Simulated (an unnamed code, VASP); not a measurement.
**One calculation of Cs2TlVSe6, two programs**

```
V Se Cs Tl
1.0
     0.00000    5.21883    5.21883
     5.21883    0.00000    5.21883
     5.21883    5.21883    0.00000
V Se Cs Tl
1 6 2 1
Direct
  0.00000 0.00000 0.00000
  0.76740 0.23260 0.23260
  0.23260 0.76740 0.23260
  0.23260 0.76740 0.76740
  0.76740 0.23260 0.76740
  0.23260 0.23260 0.76740
  0.76740 0.76740 0.23260
  0.25000 0.25000 0.25000
  0.75000 0.75000 0.75000
  0.50000 0.50000 0.50000
```

Alike in both runs: functional r2SCAN; k mesh 6 × 6 × 6; no spin polarisation.

The unnamed code relaxed the structure, and its values are those at the end. VASP's run is a single point on that final structure, the one shown.

|  | VASP | unnamed code |
| --- | --- | --- |
| version | VASP 6.6.1 | unnamed code |
| potentials or method | VASP PAW PBE potentials, release 64 (V_sv, Se, Cs_sv, Tl_d) | PAW plane waves |
| plane-wave cutoff (eV) | 520 | 500 |
| occupations | fermi-dirac, width 0.1 eV | fermi-dirac |
| valence electrons in the cell | 80 | 140 |

The unnamed code gave:

```
pressure (GPa)                     : 2.6
rms of the force components (eV/Å) : 0.004
```

Question: Which values does VASP return?

Answer: Pressure (GPa): 2.6; rms of the force components (eV/Å): 0.002.

VASP's potentials were made for PBE, not for r2SCAN. VASP's potentials hold 80 valence electrons a cell and the unnamed code's 140, so a difference there can come from the potentials and not from the codes. The unnamed code's warnings: stress scf threshold loose.

Spin-orbit coupling is off throughout.

Time and hardware:

|  | unnamed code | VASP |
| --- | --- | --- |
| wall time | 201 s | not given |
| run on | 2 threads | 1 core |
| processor | Arm Neoverse V1 | AMD EPYC 9R45 (Zen 5) |
| launch command | `dft run input.yaml --threads 2 --pin off --max-ram 2560MiB --backend cpu --events-out ev --progress --plain --runs-dir out` | `mpirun -np 1 vasp_std > vasp.out` |

Each time is that of a single run on a host shared with other jobs, which can slow it. The unnamed code's time covers its whole relaxation, of 4 steps. The unnamed code was a development build.
